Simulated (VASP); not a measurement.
# BAs in VASP: settings compared, part 2 of 2

VASP 6.6.1.

### Step 3. Single point, r2SCAN

Contents of POSCAR:

```
BAs
1.0
    3.3657095623      0.0000000000      0.0000000000
   -1.6828547811      2.9147899827      0.0000000000
    0.0000000000      0.0000000000     24.6000000000
B As
1 1
Direct
    0.3333333333      0.6666666667      0.3333307616
    0.6666666667      0.3333333333      0.3333359051
```

Contents of INCAR.step1:

```
ALGO     = Normal         # electronic algorithm
DIPOL    = 0.5 0.5 0.333
EDIFF    = 1E-5           # SCF threshold, eV
ENCUT    = 460            # plane-wave cutoff, eV
GGA      = PE             # functional
GGA_COMPAT= False        
IDIPOL   = 3            
ISMEAR   = 0              # smearing method
LASPH    = True           # aspherical terms in the spheres
LCHARG   = False          # write CHGCAR
LDIPOL   = True         
LREAL    = False          # projectors in reciprocal space
LWAVE    = True           # write WAVECAR
NBANDS   = 11             # bands
NELM     = 120            # most SCF steps
NELMDL   = -8           
PREC     = Accurate       # precision mode
SIGMA    = 0.5            # smearing width, eV
```

Contents of INCAR.step2:

```
ALGO     = Normal         # electronic algorithm
DIPOL    = 0.5 0.5 0.333
EDIFF    = 1E-6           # SCF threshold, eV
ENCUT    = 460            # plane-wave cutoff, eV
GGA_COMPAT= False        
IDIPOL   = 3            
ISIF     = 2              # what is computed and relaxed
ISMEAR   = 0              # smearing method
ISTART   = 1            
LASPH    = True           # aspherical terms in the spheres
LCHARG   = True           # write CHGCAR
LDIPOL   = True         
LELF     = True           # ELF
LMIXTAU  = True         
LREAL    = False          # projectors in reciprocal space
LVACPOTAV= True         
LVHAR    = True         
LWAVE    = False          # write WAVECAR
METAGGA  = R2SCAN         # meta-GGA
NBANDS   = 11             # bands
NELM     = 120            # most SCF steps
PREC     = Accurate       # precision mode
SIGMA    = 0.5            # smearing width, eV
```

Contents of KPOINTS:

```
k-points
0
Gamma
  6 6 1
```

Potentials or basis: VASP PAW PBE potentials, release 64 (B, As).

The run is started by

```sh
> cat potpaw_PBE.64/B/POTCAR potpaw_PBE.64/As/POTCAR > POTCAR
> cp INCAR.step1 INCAR
> mpirun -np 1 vasp_std > vasp.out
> cp INCAR.step2 INCAR
> mpirun -np 1 vasp_std > vasp.out
```

OUTCAR:

```text
EDIFF = 1E-6
   ENCUT = 460
   ISIF = 2
   ISMEAR = 0
   ISTART = 1
   LASPH = True
   LREAL = False
   METAGGA = R2SCAN
   NELM = 120
   PREC = Accurate

 ion  position               nearest neighbor table
   1  0.333  0.667  0.333-   2 1.94   2 1.94   2 1.94
   2  0.667  0.333  0.333-   1 1.94   1 1.94   1 1.94

  LATTYP: Found a hexagonal cell.
 ALAT       =     3.3657095623
 C/A-ratio  =     7.3090085596

  Lattice vectors:

 A1 = (   3.3657095623,   0.0000000000,   0.0000000000)
 A2 = (  -1.6828547811,   2.9147899827,   0.0000000000)
 A3 = (   0.0000000000,   0.0000000000,  24.6000000000)

Analysis of symmetry for initial positions (statically):
=====================================================================
 Subroutine PRICEL returns:
 Original cell was already a primitive cell.

 Routine SETGRP: Setting up the symmetry group for a
 hexagonal supercell.

 Subroutine GETGRP returns: Found  6 space group operations
 (whereof  6 operations were pure point group operations)
 out of a pool of 24 trial point group operations.

The static configuration has the point symmetry C_3v.

Analysis of symmetry for dynamics (positions and initial velocities):
=====================================================================
 Subroutine PRICEL returns:
 Original cell was already a primitive cell.

 Routine SETGRP: Setting up the symmetry group for a
 hexagonal supercell.

 Subroutine GETGRP returns: Found  6 space group operations
 (whereof  6 operations were pure point group operations)
 out of a pool of 24 trial point group operations.

The dynamic configuration has the point symmetry C_3v.

 Subroutine INISYM returns: Found  6 space group operations
 (whereof  6 operations are pure point group operations),
 and found     1 'primitive' translations

----------------------------------------------------------------------------------------

                                     Primitive cell

  volume of cell :     241.3343

  direct lattice vectors                    reciprocal lattice vectors
     3.365709562  0.000000000  0.000000000     0.297114169  0.171538945  0.000000000
    -1.682854781  2.914789983  0.000000000     0.000000000  0.343077891  0.000000000
     0.000000000  0.000000000 24.600000000     0.000000000  0.000000000  0.040650407

  length of vectors
     3.365709562  3.365709562 24.600000000     0.343077891  0.343077891  0.040650407

  position of ions in fractional coordinates (direct lattice)
     0.333333333  0.666666667  0.333330762
     0.666666667  0.333333333  0.333335905

  ion indices of the primitive-cell ions
   primitive index   ion index
                 1           1
                 2           2

----------------------------------------------------------------------------------------

 KPOINTS: k-points

Automatic generation of k-mesh.
 Grid dimensions read from file:
 generate k-points for:    6    6    1

 Generating k-lattice:

  Cartesian coordinates                     Fractional coordinates (reciprocal lattice)
     0.049519028  0.028589824  0.000000000     0.166666667 -0.000000000  0.000000000
     0.000000000  0.057179649  0.000000000     0.000000000  0.166666667  0.000000000
     0.000000000  0.000000000  0.040650407     0.000000000  0.000000000  1.000000000

[... 22 lines left out ...]
   total plane-waves  NPLWV = 103680
   dimension x,y,z NGX =    24 NGY =   24 NGZ =  180
   dimension x,y,z NGXF=    48 NGYF=   48 NGZF=  360
   ions per type =               1   1
   NGX,Y,Z   is equivalent  to a cutoff of  11.85, 11.85, 12.16 a.u.
   NGXF,Y,Z  is equivalent  to a cutoff of  23.71, 23.71, 24.33 a.u.
 SYSTEM =  unknown system
   PREC   = accura    normal or accurate (medium, high low for compatibility)
   ISTART =      1    job   : 0-new  1-cont  2-samecut
   ICHARG =      0    charge: 1-file 2-atom 10-const
   ISPIN  =      1    spin polarized calculation?
   LNONCOLLINEAR =      F non collinear calculations
   LSORBIT =      F    spin-orbit coupling
   LASPH  =      T    aspherical Exc in radial PAW
   ENCUT  =  460.0 eV  33.81 Ry    5.81 a.u.   5.89  5.89 43.02*2*pi/ulx,y,z
   NELM   =    120;   NELMIN=  2; NELMDL=  0     # of ELM steps
   EDIFF  = 0.1E-05   stopping-criterion for ELM
   LREAL  =      F    real-space projection
   EDIFFG = 0.1E-04   stopping-criterion for IOM
   NSW    =      0    number of steps for IOM
   IBRION =     -1    ionic relax: 0-MD 1-quasi-New 2-CG
   NFREE  =      0    steps in history (QN), initial steepest desc. (CG)
   ISIF   =      2    stress and relaxation
   ISYM   =      2    0-nonsym 1-usesym 2-fastsym
   POTIM  = 0.5000    time-step for ionic-motion
   TEBEG  =    0.0;   TEEND  =   0.0 temperature during run
   PSTRESS=    0.0 pullay stress
   NELECT =       8.0000    total number of electrons
   NUPDOWN=      -1.0000    fix difference up-down
   EMIN   =  10.00;   EMAX   =-10.00  energy-range for DOS
   EFERMI =   0.00;   METHOD = LEGACY
   ISMEAR =     0;   SIGMA  =   0.50  broadening in eV -4-tet -1-fermi 0-gaus
   EFERMI_NEDOS =   21; number of points for ismear=-14 and -15
   IALGO  =     38    algorithm
   IMIX   =      4    mixing-type and parameters
     AMIX     =   0.40;   BMIX     =  1.00
     AMIX_MAG =   1.60;   BMIX_MAG =  1.00
  volume/ion in A,a.u.               =     120.67       814.30
  Fermi-wavevector in a.u.,A,eV,Ry     =   0.525894  0.993796  3.762893  0.276565
  Thomas-Fermi vector in A             =   1.546333
   LORBIT       =      0    0 simple, 1 ext, 2 COOP (PROOUT), +10 PAW based schemes
   METAGGA = R2SCAN    functional components
   LHFCALC =     F    Hartree Fock is set to
   AEXX    =    0.0000 exact exchange contribution
   IVDW    =     0    specifies the selected vdW correction
   LEPSILON=     F    determine dielectric tensor
   LRPA    =     F    only Hartree local field effects (RPA)
 non-spin polarized calculation
 Gauss-broadening in eV      SIGMA  =   0.50
  energy-cutoff  :      460.00
  volume of cell :      241.33
 maximum number of plane-waves:      5440
 NGX is ok and might be reduce to    24
   NGX = 11   NGY = 11   NGZ = 87

 number of electron       8.0000000 magnetization

 dipolmoment           0.000000      0.000000     -0.000005 electrons x Angstroem

 Free energy of the ion-electron system (eV)
  ---------------------------------------------------
  ext. energy  EPLUGINS =         0.00000000
  ---------------------------------------------------
  free energy    TOTEN  =       -21.40542728 eV

  energy without entropy =      -21.39334907  energy(sigma->0) =      -21.39938817

 E-fermi :  -3.3893     XC(G=0):  -1.7246

 val. band max:       -3.8787265776   @ k =   0.3333   0.3333   0.0000
 cond. band min:      -2.8983760683   @ k =   0.3333   0.3333   0.0000
 fundamental gap:      0.9803505093
 Fermi energy:        -3.3892533879

 k-point     1 :       0.0000    0.0000    0.0000
  band No.  band energies     occupation
      1     -18.4322      2.00000
      2      -8.0406      2.00000
      3      -5.4389      2.00000
      4      -5.4389      2.00000
      5       0.1931      0.00000
      6       0.6270      0.00000
      7       1.2260      0.00000
      8       1.3033      0.00000
      9       1.3033      0.00000
     10       1.3232      0.00000
     11       1.9950      0.00000
[... 71 lines left out ...]
 k-point     7 :       0.3333    0.3333    0.0000
  band No.  band energies     occupation
      1     -15.2408      2.00000
      2     -12.2938      2.00000
      3     -10.1727      2.00000
      4      -3.8787      1.83378
      5      -2.8984      0.16501
      6       2.9994      0.00000
      7       3.3592      0.00000
      8       5.2464      0.00000
      9       5.9984      0.00000
     10       6.4647      0.00000
     11       6.7935      0.00000

------------------------ aborting loop because EDIFF is reached ----------------------------------------

  FORCE on cell =-STRESS in cart. coord.  units (eV):
  Direction    XX          YY          ZZ          XY          YZ          ZX
  --------------------------------------------------------------------------------------
  -------------------------------------------------------------------------------------
  Total        0.1218121      0.1218121     -0.0083917      0.0000000      0.0000000     -0.0000000
  in kB        0.8086899      0.8086899     -0.0557112      0.0000000      0.0000000     -0.0000000
  external PRESSURE =       0.5205562 kB  Pullay stress =       0.0000000 kB

 VOLUME and BASIS-vectors are now :
 -----------------------------------------------------------------------------
  energy-cutoff  :      460.00
  volume of cell :      241.33
      direct lattice vectors                 reciprocal lattice vectors
     3.365709562  0.000000000  0.000000000     0.297114169  0.171538945  0.000000000
    -1.682854781  2.914789983  0.000000000     0.000000000  0.343077891  0.000000000
     0.000000000  0.000000000 24.600000000     0.000000000  0.000000000  0.040650407

 POSITION                                       TOTAL-FORCE (eV/Angst)
 -----------------------------------------------------------------------------------
     -0.00000      1.94319      8.19994        -0.000000      0.000000      0.000163
      1.68285      0.97160      8.20006         0.000000      0.000000     -0.000163
 -----------------------------------------------------------------------------------
    total drift:                                0.000000     -0.000000     -0.000002

  FREE ENERGIE OF THE ION-ELECTRON SYSTEM (eV)
  ---------------------------------------------------
  free  energy   TOTEN  =       -21.4054272816 eV

  energy  without entropy=      -21.3933490660  energy(sigma->0) =      -21.39938817

 vacuum level on the upper side and lower side of the slab         1.204         1.204
```

Wall time 82 s (1 thread of Intel Xeon Platinum 8375C at 2.90GHz (Ice Lake), shared host); peak memory 0.33 GiB.

Results:

```yaml
Free_energy: -21.4054 eV
Band_gap_on_the_k_mesh: 0.98 eV
```

Levels at points of the mesh, in eV from the valence-band top:
```tsv
k point	band 1	band 2	band 3	band 4	band 5	band 6	band 7	band 8
(0.00, 0.00, 0.00)	-14.55	-4.16	-1.56	-1.56	4.07	4.51	5.10	5.18
(0.50, 0.00, 0.00)	-11.93	-8.71	-3.77	-1.07	1.67	2.88	8.12	8.73
```

Caveat: so wide a smearing shifts energies and pressures; the PAW data sets were made with another functional, which shifts forces and pressure a little.

### Step 4. Single point, HSE06

POSCAR is that of step 3.

Contents of INCAR.step1:

```
PREC = Accurate
ENCUT = 420
EDIFF = 1E-5
ISMEAR = 0
SIGMA = 0.01
LREAL = F
LASPH = T
NELM = 120
ALGO = Normal
ISIF = 2
LWAVE = T
LDIPOL = T
IDIPOL = 3
DIPOL = 0.5 0.5 0.333
GGA = PE
NBANDS = 11
GGA_COMPAT = F
NELMDL = -8
```

Contents of INCAR.step2:

```
PREC = Accurate
ENCUT = 420
EDIFF = 1E-6
ISMEAR = 0
SIGMA = 0.01
LREAL = F
LASPH = T
NELM = 120
ALGO = Normal
ISIF = 2
LWAVE = F
LCHARG = T
LDIPOL = T
IDIPOL = 3
DIPOL = 0.5 0.5 0.333
GGA = PE
LHFCALC = T
HFSCREEN = 0.2079
PRECFOCK = Normal
LELF = T
LVHAR = T
LVACPOTAV = T
ISTART = 1
NBANDS = 11
GGA_COMPAT = F
```

Contents of KPOINTS:

```
regular mesh
0
Gamma
  6 6 1
```

The run is started by

```sh
> cat potpaw_PBE.64/B/POTCAR potpaw_PBE.64/As/POTCAR > POTCAR
> cp INCAR.step1 INCAR
> mpirun -np 1 vasp_std > vasp.out
> cp INCAR.step2 INCAR
> mpirun -np 1 vasp_std > vasp.out
```

Wall time 2.5 min (1 thread of Intel Xeon Platinum 8375C at 2.90GHz (Ice Lake), shared host); peak memory 0.4 GiB.

It converged, with:

```
Free energy            : -12.3616 eV
Band gap on the k mesh : 1.16 eV
```

Levels at points of the mesh, in eV from the valence-band top:
```tsv
k point	band 2	band 3	band 4	band 5	band 6	band 7
(0.00, 0.00, 0.00)	-4.56	-1.90	-1.90	4.10	4.91	5.10
(0.50, 0.00, 0.00)	-9.35	-4.16	-1.19	1.91	3.22	8.10
```

Caveat: the PAW data sets were made with another functional, which shifts forces and pressure a little.

### Step 5. Overview

| level | cutoff (eV) | smearing | grid for exact exchange (PRECFOCK) | share of exact exchange | screening parameter | gap on the mesh (eV) |
| --- | --- | --- | --- | --- | --- | --- |
| r2SCAN | 460 | gaussian 0.001 eV | - | - | - | 0.97 |
| r2SCAN | 460 | gaussian 0.5 eV | - | - | - | 0.98 |
| HSE06 | 420 | gaussian 0.01 eV | Normal | 0.25 | 0.2079 1/Å | 1.16 |

Alike in all rows: task single point; potentials or basis VASP PAW PBE potentials, release 64 (B, As); no spin polarisation; cell as given; k mesh 6 × 6 × 1.

On the cell as given the gap runs from 0.97 eV (r2SCAN) to 1.16 eV (HSE06).

Caveats: the PAW data sets were made with another functional, which shifts forces and pressure a little; so wide a smearing shifts energies and pressures (at least some runs).

Total energies depend on the potentials used, so only differences within one code and one set of settings carry meaning.
